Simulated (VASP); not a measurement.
Here is a VASP 6.6.1 calculation.

Contents of INCAR:

```
ALGO     = Normal         # electronic algorithm
EDIFF    = 1E-7           # SCF threshold, eV
ENCUT    = 520            # plane-wave cutoff, eV
ISIF     = 2              # what is computed and relaxed
ISMEAR   = -1             # smearing method
LASPH    = True           # aspherical terms in the spheres
LCHARG   = False          # write CHGCAR
LREAL    = Auto         
LWAVE    = False          # write WAVECAR
NBANDS   = 71             # bands
NELM     = 60             # most SCF steps
PREC     = Accurate       # precision mode
SIGMA    = 0.05           # smearing width, eV
```

KPOINTS

```
k-points
0
Gamma
  2 2 1
```

File POSCAR:

```
Mg12BH3O12
1.0
    5.9652940000      0.0000000000      0.0000000000
    2.9826470000      5.1660960000      0.0000000000
    0.0000000000      0.0000000000     20.0883030000
Mg O B H
12 12 1 3
Direct
    0.0000000000      0.0000000000      0.0497802129
    0.0000007062      0.4999907087      0.0497802129
    0.4999921211      0.0000000000      0.0497802129
    0.5000095909      0.4999907087      0.0497802129
    0.7111419639      0.5150891505      0.2043129278
    0.6198248856      0.0874935348      0.1618703183
    0.1052154076      0.6785781759      0.2432360762
    0.1375021290      0.0948685429      0.1692776139
    0.3486571156      0.3189642624      0.3241986145
    0.4006329112      0.6740680003      0.3967134506
    1.0649128240      0.0615164720      0.3212018457
    0.7048486259      0.9399941465      0.4479472457
    0.3333363429      0.8333372047      0.1103975781
    0.3333285515      0.3333271391      0.1103975781
    0.8333284640      0.8333372047      0.1103975781
    0.8333374363      0.3333271391      0.1103975781
    0.0972557354      0.3426959158      0.2439778014
   -0.0439738352     -0.0237316535      0.2118148059
    0.4684126226      0.5107144738      0.2441719442
    0.3088334027      0.0482182290      0.4030654058
    0.6465418715      0.3446896844      0.4184275795
    0.7230877843      0.6742228561      0.4974188213
   -0.3370301591      0.2175530613      0.5318269044
    0.0935770693      0.7392042269      0.3377886126
    0.7290466167      0.4284860367      0.4845655703
    1.8446841794      0.3577750007      0.8868344927
   -0.2370643535      2.0724740694      0.5616104058
   -1.3539617637     -0.8542814535      0.9186788949
```

Potentials or basis: VASP PAW LDA potentials, release 64 (Mg, O, B, H).

The run is started by

```console
$ cat potpaw_LDA.64/Mg/POTCAR potpaw_LDA.64/O/POTCAR potpaw_LDA.64/B/POTCAR potpaw_LDA.64/H/POTCAR > POTCAR
$ mpirun -np 1 vasp_std > vasp.out
```

Task: Predict the band gap on the k mesh.

Result: 0.10 eV (least direct gap 0.16 eV).

Task: Estimate the largest force.

Result: 7.175 eV/Å.

Forces in eV/Å, atoms in the order of the input:
```
Mg  -0.306 -0.569  1.173
Mg   0.350  0.362  2.281
Mg  -0.372 -0.336  0.297
Mg  -0.298  0.277  2.087
Mg   3.830 -0.319 -3.100
Mg   1.618  2.649  2.808
Mg  -0.373 -4.631 -0.169
Mg   1.235  1.573 -0.515
Mg  -0.278  0.133 -0.472
Mg  -0.304  2.716 -0.460
Mg  -0.040  1.584 -0.856
Mg  -0.444  2.609 -0.507
O    1.158 -0.451 -2.446
O   -0.440 -0.972 -1.940
O   -0.509 -2.084 -4.389
O   -0.066  0.012 -1.013
O   -0.487 -0.248  1.473
O   -1.969  4.861  1.312
O   -3.437 -1.341  3.568
O    0.944 -0.374 -2.184
O    2.221 -0.191  2.265
O   -3.184 -6.384 -0.766
O    1.434  1.359 -2.671
O    0.321 -1.354  2.412
B   -1.502  0.788 -0.163
H   -0.827 -0.490  0.440
H    0.896  0.322  0.873
H    0.831  0.499  0.663
```

Caveat: the k points lie up to 0.61 Å⁻¹ apart; there is no dipole correction, which matters where the two faces differ; semilocal functionals underestimate gaps, and a narrow one can read as zero.

The LDA single point behind this (28 atoms in its input) needed 15 min of wall time on one MPI rank of virtual AMD Turin. The host was shared, so the time is rough.
